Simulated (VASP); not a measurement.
# Cr2O3 (Pn-3m) in VASP: further runs

Cr2O3 is run at these levels: PBE; tasks: single point.

Everything below comes from runs of VASP 6.6.1. Logs are shortened: lines on timing, memory, paths and dates and some standing lists are left out, and cuts for length are marked.

**1. The cell of the first run**

The structure is cubic, space group Pn-3m (No. 224). Conventional cell: a = 4.588 Å, b = 4.588 Å, c = 4.588 Å, α = 90.00°, β = 90.00°, γ = 90.00°. Cr (site symmetry -3m) has 6 O at 1.99 Å within 2.6 Å. O (site symmetry -42m) has 4 Cr at 1.99 Å and 4 O at 2.29 Å within 2.6 Å.

**2. Single point, PBE**

File INCAR:

```
SYSTEM = Cr2O3
ALGO = Normal
EDIFF = 1E-6
ENCUT = 600
GGA = PE
GGA_COMPAT = .False.
ISIF = 2
ISMEAR = -1
KPAR = 4
LASPH = .True.
LCHARG = .False.
LREAL = .False.
LWAVE = .False.
NBANDS = 53
NELM = 120
PREC = Accurate
SIGMA = 0.06122561905347299
```

File KPOINTS:

```
k-points
0
Gamma
  24 24 24
  0 0 0
```

File POSCAR:

```
Cr2O3
1.0
    4.5875445128      0.0000000000      0.0000000000
    0.0000000000      4.5875445128      0.0000000000
    0.0000000000      0.0000000000      4.5875445128
Cr O
4 6
Direct
    0.2500000000      0.2500000000      0.2500000000
    0.7500000000      0.7500000000      0.2500000000
    0.7500000000      0.2500000000      0.7500000000
    0.2500000000      0.7500000000      0.7500000000
    0.5000000000      0.0000000000      0.0000000000
    0.0000000000      0.5000000000      0.0000000000
    0.0000000000      0.0000000000      0.5000000000
    0.5000000000      0.5000000000      0.0000000000
    0.5000000000      0.0000000000      0.5000000000
    0.0000000000      0.5000000000      0.5000000000
```

Potentials or basis: VASP PAW PBE potentials, release 64 (Cr_pv, O).

The run is started by

```bash
$ cat potpaw_PBE.64/Cr_pv/POTCAR potpaw_PBE.64/O/POTCAR > POTCAR
$ mpirun -np 4 vasp_std > vasp.out
```

OUTCAR:

```text
SYSTEM = Cr2O3
   EDIFF = 1E-6
   ENCUT = 600
   GGA = PE
   ISIF = 2
   ISMEAR = -1
   LASPH = .True.
   LREAL = .False.
   NELM = 120
   PREC = Accurate

 ion  position               nearest neighbor table
   1  0.250  0.250  0.250-   5 1.99   6 1.99   7 1.99   8 1.99   9 1.99  10 1.99
   2  0.750  0.750  0.250-   5 1.99   6 1.99   7 1.99   8 1.99   9 1.99  10 1.99
   3  0.750  0.250  0.750-   5 1.99   6 1.99   7 1.99   8 1.99   9 1.99  10 1.99
   4  0.250  0.750  0.750-   5 1.99   6 1.99   7 1.99   8 1.99   9 1.99  10 1.99
   5  0.500  0.000  0.000-   1 1.99   2 1.99   3 1.99   4 1.99
   6  0.000  0.500  0.000-   1 1.99   2 1.99   3 1.99   4 1.99
   7  0.000  0.000  0.500-   1 1.99   2 1.99   3 1.99   4 1.99
   8  0.500  0.500  0.000-   1 1.99   2 1.99   3 1.99   4 1.99
   9  0.500  0.000  0.500-   1 1.99   2 1.99   3 1.99   4 1.99
  10  0.000  0.500  0.500-   1 1.99   2 1.99   3 1.99   4 1.99

  LATTYP: Found a simple cubic cell.
 ALAT       =     4.5875445128

  Lattice vectors:

 A1 = (   4.5875445128,   0.0000000000,   0.0000000000)
 A2 = (   0.0000000000,   4.5875445128,   0.0000000000)
 A3 = (   0.0000000000,   0.0000000000,   4.5875445128)

Analysis of symmetry for initial positions (statically):
=====================================================================
 Subroutine PRICEL returns:
 Original cell was already a primitive cell.

 Routine SETGRP: Setting up the symmetry group for a
 simple cubic supercell.

 Subroutine GETGRP returns: Found 48 space group operations
 (whereof 24 operations were pure point group operations)
 out of a pool of 48 trial point group operations.

The static configuration has the point symmetry T_d .
 The point group associated with its full space group is O_h .

Analysis of symmetry for dynamics (positions and initial velocities):
=====================================================================
 Subroutine PRICEL returns:
 Original cell was already a primitive cell.

 Routine SETGRP: Setting up the symmetry group for a
 simple cubic supercell.

 Subroutine GETGRP returns: Found 48 space group operations
 (whereof 24 operations were pure point group operations)
 out of a pool of 48 trial point group operations.

The dynamic configuration has the point symmetry T_d .
 The point group associated with its full space group is O_h .

 Subroutine INISYM returns: Found 48 space group operations
[... 119 lines left out ...]
   ISIF   =      2    stress and relaxation
   ISYM   =      2    0-nonsym 1-usesym 2-fastsym
   POTIM  = 0.5000    time-step for ionic-motion
   TEBEG  =    0.0;   TEEND  =   0.0 temperature during run
   PSTRESS=    0.0 pullay stress
   NELECT =      84.0000    total number of electrons
   NUPDOWN=      -1.0000    fix difference up-down
   EMIN   =  10.00;   EMAX   =-10.00  energy-range for DOS
   EFERMI =   0.00;   METHOD = LEGACY
   ISMEAR =    -1;   SIGMA  =   0.06  broadening in eV -4-tet -1-fermi 0-gaus
   EFERMI_NEDOS =   21; number of points for ismear=-14 and -15
   IALGO  =     38    algorithm
   IMIX   =      4    mixing-type and parameters
     AMIX     =   0.40;   BMIX     =  1.00
     AMIX_MAG =   1.60;   BMIX_MAG =  1.00
  volume/ion in A,a.u.               =       9.65        65.15
  Fermi-wavevector in a.u.,A,eV,Ry     =   1.562863  2.953383 33.232794  2.442541
  Thomas-Fermi vector in A             =   2.665719
   LORBIT       =      0    0 simple, 1 ext, 2 COOP (PROOUT), +10 PAW based schemes
   GGA     = PE    functional components
   LHFCALC =     F    Hartree Fock is set to
   AEXX    =    0.0000 exact exchange contribution
   IVDW    =     0    specifies the selected vdW correction
   LEPSILON=     F    determine dielectric tensor
   LRPA    =     F    only Hartree local field effects (RPA)
 non-spin polarized calculation
  energy-cutoff  :      600.00
  volume of cell :       96.55
 maximum number of plane-waves:      3242
 NGX is ok and might be reduce to    40
   NGX = 19   NGY = 19   NGZ = 19

 number of electron      83.9999972 magnetization

 Free energy of the ion-electron system (eV)
  ---------------------------------------------------
  ext. energy  EPLUGINS =         0.00000000
  ---------------------------------------------------
  free energy    TOTEN  =       -79.14148107 eV

  energy without entropy =      -78.80904662  energy(sigma->0) =      -78.97526384

 E-fermi :   7.4818     XC(G=0): -12.2097

 val. band max:        7.4816832028   @ k =   0.2500   0.2083   0.0000
 cond. band min:       7.4818840946   @ k =   0.3333   0.2917   0.1667
 fundamental gap:      0.0002008918
 Fermi energy:         7.4817932665

 k-point     1 :       0.0000    0.0000    0.0000
  band No.  band energies     occupation
      1     -36.3625      2.00000
      2     -36.3625      2.00000
      3     -36.2768      2.00000
      4     -36.2768      2.00000
      5     -36.2768      2.00000
      6     -36.2495      2.00000
[... 1333 lines left out ...]
     52      10.1945      0.00000
     53      10.2904      0.00000

 [... further k-points ...]

------------------------ aborting loop because EDIFF is reached ----------------------------------------

  FORCE on cell =-STRESS in cart. coord.  units (eV):
  Direction    XX          YY          ZZ          XY          YZ          ZX
  --------------------------------------------------------------------------------------
  -------------------------------------------------------------------------------------
  Total        0.2772443      0.2772443      0.2772443     -0.0000000      0.0000000      0.0000000
  in kB        4.6007885      4.6007885      4.6007885     -0.0000000      0.0000000      0.0000000
  external PRESSURE =       4.6007885 kB  Pullay stress =       0.0000000 kB

 VOLUME and BASIS-vectors are now :
 -----------------------------------------------------------------------------
  energy-cutoff  :      600.00
  volume of cell :       96.55
      direct lattice vectors                 reciprocal lattice vectors
     4.587544513  0.000000000  0.000000000     0.217981536  0.000000000  0.000000000
     0.000000000  4.587544513  0.000000000     0.000000000  0.217981536  0.000000000
     0.000000000  0.000000000  4.587544513     0.000000000  0.000000000  0.217981536

 POSITION                                       TOTAL-FORCE (eV/Angst)
 -----------------------------------------------------------------------------------
      1.14689      1.14689      1.14689         0.000000     -0.000000      0.000000
      3.44066      3.44066      1.14689        -0.000000      0.000000     -0.000000
      3.44066      1.14689      3.44066         0.000000      0.000000     -0.000000
      1.14689      3.44066      3.44066        -0.000000     -0.000000      0.000000
      2.29377      0.00000      0.00000        -0.000000      0.000000      0.000000
      0.00000      2.29377      0.00000        -0.000000      0.000000      0.000000
      0.00000      0.00000      2.29377         0.000000      0.000000      0.000000
      2.29377      2.29377      0.00000        -0.000000      0.000000      0.000000
      2.29377      0.00000      2.29377        -0.000000      0.000000      0.000000
      0.00000      2.29377      2.29377        -0.000000      0.000000      0.000000
 -----------------------------------------------------------------------------------
    total drift:                               -0.000000      0.000000     -0.000000

  FREE ENERGIE OF THE ION-ELECTRON SYSTEM (eV)
  ---------------------------------------------------
  free  energy   TOTEN  =       -79.1414810675 eV

  energy  without entropy=      -78.8090466203  energy(sigma->0) =      -78.97526384
```

stdout:

```text
POSCAR found type information on POSCAR CrO
 POSCAR found :  2 types and      10 ions
 scaLAPACK will be used
 LDA part: xc-table for (Slater+PW92), standard interpolation
 POSCAR, INCAR and KPOINTS ok, starting setup
 FFT: planning ... GRIDC
 FFT: planning ... GRID_SOFT
 FFT: planning ... GRID
 WAVECAR not read
 entering main loop
```

It took 16 min on 4 MPI ranks of Intel Xeon Platinum 8259CL at 2.50GHz (Skylake/Cascade Lake), shared host; peak memory 1.8 GiB.

What came out:

* Free energy: -79.1415 eV
* Pressure: 0.5 GPa
* Band gap on the k mesh: zero (bands 42 and 43 overlap by 0.18 eV)

Levels at points of the mesh, in eV from the Fermi level:
```csv
k point,band 39,band 40,band 41,band 42,band 43,band 44,band 45,band 46
"(0.00, 0.00, 0.00)",-0.51,-0.51,-0.45,-0.45,0.13,0.13,0.13,0.94
"(0.50, 0.00, 0.00)",-0.17,-0.17,-0.04,-0.04,0.03,0.03,0.48,0.48
"(0.50, 0.50, 0.00)",-0.27,-0.27,-0.23,-0.23,0.08,0.08,0.47,0.47
"(0.50, 0.50, 0.50)",-0.35,-0.35,-0.22,-0.22,-0.14,-0.14,-0.14,0.59
```

Caveat: the run has no spin polarisation; semilocal functionals often make such compounds metallic where correlation or magnetic order opens a gap, which also shifts bond lengths. With open d or f shells a metallic result of PBE can be an artefact of self-interaction; +U or a hybrid may open a gap.

**3. Single point, PBE**

This run uses another cell than the first one, of 10.04 Å³/atom.

File INCAR:

```
  PREC = Accurate
  ENCUT = 600
  EDIFF = 1E-6
  ISMEAR = -1
  SIGMA = 0.06122561905347299
  LREAL = F
  LASPH = T
  NELM = 120
  ALGO = Normal
  ISIF = 2
  LWAVE = F
  LCHARG = F
  GGA = PE
  NBANDS = 53
  GGA_COMPAT = F
  KPAR = 4
```

File KPOINTS:

```
regular mesh
0
Gamma
  24 24 24
```

Edit POSCAR of step 2 so:

```diff
@@ -2,5 +2,5 @@
 1.0
-    4.5875445128      0.0000000000      0.0000000000
-    0.0000000000      4.5875445128      0.0000000000
-    0.0000000000      0.0000000000      4.5875445128
+    4.6479138636      0.0000000000      0.0000000000
+    0.0000000000      4.6479138636      0.0000000000
+    0.0000000000      0.0000000000      4.6479138636
 Cr O
```

Potentials or basis: VASP PAW PBE potentials, release 64 (Cr_pv, O).

The run is started by

```bash
$ cat potpaw_PBE.64/Cr_pv/POTCAR potpaw_PBE.64/O/POTCAR > POTCAR
$ mpirun -np 4 vasp_std > vasp.out
```

It took 13 min on 4 MPI ranks of Intel Xeon Platinum 8375C at 2.90GHz (Ice Lake), shared host; peak memory 1.8 GiB.

It converged, with:

- Free energy: -79.0575 eV
- Pressure: -8.0 GPa
- Band gap on the k mesh: zero (bands 42 and 43 overlap by 0.17 eV)

Levels at points of the mesh, in eV from the Fermi level:
```
           k point  band 39  band 40  band 41  band 42  band 43  band 44  band 45  band 46
(0.00, 0.00, 0.00)    -0.47    -0.47    -0.42    -0.42     0.12     0.12     0.12     0.87
(0.50, 0.00, 0.00)    -0.16    -0.16    -0.04    -0.04     0.02     0.02     0.45     0.45
(0.50, 0.50, 0.00)    -0.24    -0.24    -0.21    -0.21     0.07     0.07     0.44     0.44
(0.50, 0.50, 0.50)    -0.32    -0.32    -0.20    -0.20    -0.13    -0.13    -0.13     0.55
```

Caveat: the cell stands under tension; the run has no spin polarisation; semilocal functionals often make such compounds metallic where correlation or magnetic order opens a gap, which also shifts bond lengths. With open d or f shells a metallic result of PBE can be an artefact of self-interaction; +U or a hybrid may open a gap.

**4. Single point, PBE**

This run uses another cell than the first one, of 9.85 Å³/atom.

File INCAR:

```
SYSTEM = Cr2O3
  PREC = Accurate
  ENCUT = 600
  EDIFF = 1E-6
  ISMEAR = -1
  SIGMA = 0.06122561905347299
  LREAL = .False.
  LASPH = .True.
  NELM = 120
  ALGO = Normal
  ISIF = 2
  LWAVE = .False.
  LCHARG = .False.
  GGA = PE
  NBANDS = 53
  GGA_COMPAT = .False.
  KPAR = 4
```

File KPOINTS:

```
regular mesh
0
Gamma
  24 24 24
  0 0 0
```

Edit POSCAR of step 3 so:

```diff
@@ -2,5 +2,5 @@
 1.0
-    4.6479138636      0.0000000000      0.0000000000
-    0.0000000000      4.6479138636      0.0000000000
-    0.0000000000      0.0000000000      4.6479138636
+    4.6179264877      0.0000000000      0.0000000000
+    0.0000000000      4.6179264877      0.0000000000
+    0.0000000000      0.0000000000      4.6179264877
 Cr O
```

Potentials or basis: VASP PAW PBE potentials, release 64 (Cr_pv, O).

The run is started by

```bash
$ cat potpaw_PBE.64/Cr_pv/POTCAR potpaw_PBE.64/O/POTCAR > POTCAR
$ mpirun -np 4 vasp_std > vasp.out
```

OUTCAR:

```text
SYSTEM = Cr2O3
   PREC = Accurate
   ENCUT = 600
   EDIFF = 1E-6
   ISMEAR = -1
   LREAL = .False.
   LASPH = .True.
   NELM = 120
   ISIF = 2
   GGA = PE

 ion  position               nearest neighbor table
   1  0.250  0.250  0.250-   5 2.00   6 2.00   7 2.00   8 2.00   9 2.00  10 2.00
   2  0.750  0.750  0.250-   5 2.00   6 2.00   7 2.00   8 2.00   9 2.00  10 2.00
   3  0.750  0.250  0.750-   5 2.00   6 2.00   7 2.00   8 2.00   9 2.00  10 2.00
   4  0.250  0.750  0.750-   5 2.00   6 2.00   7 2.00   8 2.00   9 2.00  10 2.00
   5  0.500  0.000  0.000-   1 2.00   2 2.00   3 2.00   4 2.00
   6  0.000  0.500  0.000-   1 2.00   2 2.00   3 2.00   4 2.00
   7  0.000  0.000  0.500-   1 2.00   2 2.00   3 2.00   4 2.00
   8  0.500  0.500  0.000-   1 2.00   2 2.00   3 2.00   4 2.00
   9  0.500  0.000  0.500-   1 2.00   2 2.00   3 2.00   4 2.00
  10  0.000  0.500  0.500-   1 2.00   2 2.00   3 2.00   4 2.00

  LATTYP: Found a simple cubic cell.
 ALAT       =     4.6179264877

  Lattice vectors:

 A1 = (   4.6179264877,   0.0000000000,   0.0000000000)
 A2 = (   0.0000000000,   4.6179264877,   0.0000000000)
 A3 = (   0.0000000000,   0.0000000000,   4.6179264877)

[... 196 lines left out ...]
 fundamental gap:      0.0005281426
 Fermi energy:         7.2212079710

 k-point     1 :       0.0000    0.0000    0.0000
  band No.  band energies     occupation
      1     -36.6079      2.00000
      2     -36.6079      2.00000
      3     -36.5298      2.00000
      4     -36.5298      2.00000
      5     -36.5298      2.00000
      6     -36.5048      2.00000
[... 1333 lines left out ...]
     52       9.8532      0.00000
     53       9.9722      0.00000

 [... further k-points ...]
[... 5 lines left out ...]
  --------------------------------------------------------------------------------------
  -------------------------------------------------------------------------------------
  Total       -2.4526408     -2.4526408     -2.4526408     -0.0000000      0.0000000      0.0000000
  in kB      -39.9028099    -39.9028099    -39.9028099     -0.0000000      0.0000000      0.0000000
  external PRESSURE =     -39.9028099 kB  Pullay stress =       0.0000000 kB

 VOLUME and BASIS-vectors are now :
 -----------------------------------------------------------------------------
  energy-cutoff  :      600.00
  volume of cell :       98.48
      direct lattice vectors                 reciprocal lattice vectors
     4.617926488  0.000000000  0.000000000     0.216547406  0.000000000  0.000000000
     0.000000000  4.617926488  0.000000000     0.000000000  0.216547406  0.000000000
     0.000000000  0.000000000  4.617926488     0.000000000  0.000000000  0.216547406

 POSITION                                       TOTAL-FORCE (eV/Angst)
 -----------------------------------------------------------------------------------
      1.15448      1.15448      1.15448        -0.000000      0.000000      0.000000
      3.46344      3.46344      1.15448         0.000000     -0.000000      0.000000
      3.46344      1.15448      3.46344        -0.000000     -0.000000     -0.000000
      1.15448      3.46344      3.46344         0.000000      0.000000      0.000000
      2.30896      0.00000      0.00000         0.000000     -0.000000      0.000000
      0.00000      2.30896      0.00000         0.000000     -0.000000      0.000000
      0.00000      0.00000      2.30896         0.000000     -0.000000     -0.000000
      2.30896      2.30896      0.00000         0.000000     -0.000000      0.000000
      2.30896      0.00000      2.30896         0.000000     -0.000000     -0.000000
      0.00000      2.30896      2.30896         0.000000     -0.000000     -0.000000
 -----------------------------------------------------------------------------------
    total drift:                               -0.000000      0.000000     -0.000000

  FREE ENERGIE OF THE ION-ELECTRON SYSTEM (eV)
  ---------------------------------------------------
  free  energy   TOTEN  =       -79.1250075482 eV

  energy  without entropy=      -78.7836269262  energy(sigma->0) =      -78.95431724
```

stdout:

```text
POSCAR found type information on POSCAR CrO
 POSCAR found :  2 types and      10 ions
 scaLAPACK will be used
 LDA part: xc-table for (Slater+PW92), standard interpolation
 POSCAR, INCAR and KPOINTS ok, starting setup
 FFT: planning ... GRIDC
 FFT: planning ... GRID_SOFT
 FFT: planning ... GRID
 WAVECAR not read
 entering main loop
```

Wall time 7.8 min (4 MPI ranks of AMD EPYC 9R45 (Zen 5), shared host); peak memory 1.8 GiB.

What came out:

```yaml
Free_energy: -79.1250 eV
Pressure: -4.0 GPa
Band_gap_on_the_k_mesh: zero (bands 42 and 43 overlap by 0.17 eV)
```

Levels at points of the mesh, in eV from the Fermi level:
| k point | band 40 | band 41 | band 42 | band 43 | band 44 | band 45 |
| --- | --- | --- | --- | --- | --- | --- |
| (0.00, 0.00, 0.00) | -0.49 | -0.43 | -0.43 | 0.12 | 0.12 | 0.12 |
| (0.50, 0.00, 0.00) | -0.16 | -0.04 | -0.04 | 0.03 | 0.03 | 0.47 |
| (0.50, 0.50, 0.00) | -0.25 | -0.22 | -0.22 | 0.08 | 0.08 | 0.46 |
| (0.50, 0.50, 0.50) | -0.33 | -0.21 | -0.21 | -0.13 | -0.13 | -0.13 |

Caveat: the cell stands under tension; the run has no spin polarisation; semilocal functionals often make such compounds metallic where correlation or magnetic order opens a gap, which also shifts bond lengths. Spin polarisation is off, so any magnetic state and its effect on volume and gap are missing.

**5. Single point, PBE**

This run uses another cell than the first one, of 10.23 Å³/atom.

File INCAR:

```
ALGO = Normal
EDIFF = 1E-6
ENCUT = 600
GGA = PE
GGA_COMPAT = False
ISIF = 2
ISMEAR = -1
KPAR = 4
LASPH = True
LCHARG = False
LREAL = False
LWAVE = False
NBANDS = 53
NELM = 120
PREC = Accurate
SIGMA = 0.06122561905347299
```

File KPOINTS:

```
k-points
0
Gamma
  24 24 24
```

Edit POSCAR of step 4 so:

```diff
@@ -2,5 +2,5 @@
 1.0
-    4.6179264877      0.0000000000      0.0000000000
-    0.0000000000      4.6179264877      0.0000000000
-    0.0000000000      0.0000000000      4.6179264877
+    4.6775192087      0.0000000000      0.0000000000
+    0.0000000000      4.6775192087      0.0000000000
+    0.0000000000      0.0000000000      4.6775192087
 Cr O
```

The run is started by

```bash
$ cat potpaw_PBE.64/Cr_pv/POTCAR potpaw_PBE.64/O/POTCAR > POTCAR
$ mpirun -np 4 vasp_std > vasp.out
```

Run time: 14 min. Hardware: 4 MPI ranks of AMD EPYC 7R13 (Zen 3), shared host; peak memory 1.8 GiB.

The run converged. Its results:

| Item | Value |
| --- | --- |
| Free energy | -78.9443 eV |
| Pressure | -11.6 GPa |
| Band gap on the k mesh | zero (bands 42 and 43 overlap by 0.16 eV) |

Levels at points of the mesh, in eV from the Fermi level:
```csv
k point,band 38,band 39,band 40,band 41,band 42,band 43,band 44,band 45,band 46,band 47
"(0.00, 0.00, 0.00)",-0.45,-0.45,-0.45,-0.40,-0.40,0.11,0.11,0.11,0.84,0.84
"(0.50, 0.00, 0.00)",-1.08,-0.15,-0.15,-0.04,-0.04,0.02,0.02,0.44,0.44,0.65
"(0.50, 0.50, 0.00)",-0.43,-0.23,-0.23,-0.20,-0.20,0.07,0.07,0.43,0.43,0.52
"(0.50, 0.50, 0.50)",-0.31,-0.31,-0.31,-0.20,-0.20,-0.12,-0.12,-0.12,0.53,0.53
```

Caveat: the cell stands under tension; the run has no spin polarisation; semilocal functionals often make such compounds metallic where correlation or magnetic order opens a gap, which also shifts bond lengths.

(Continued in part 2 of 2.)
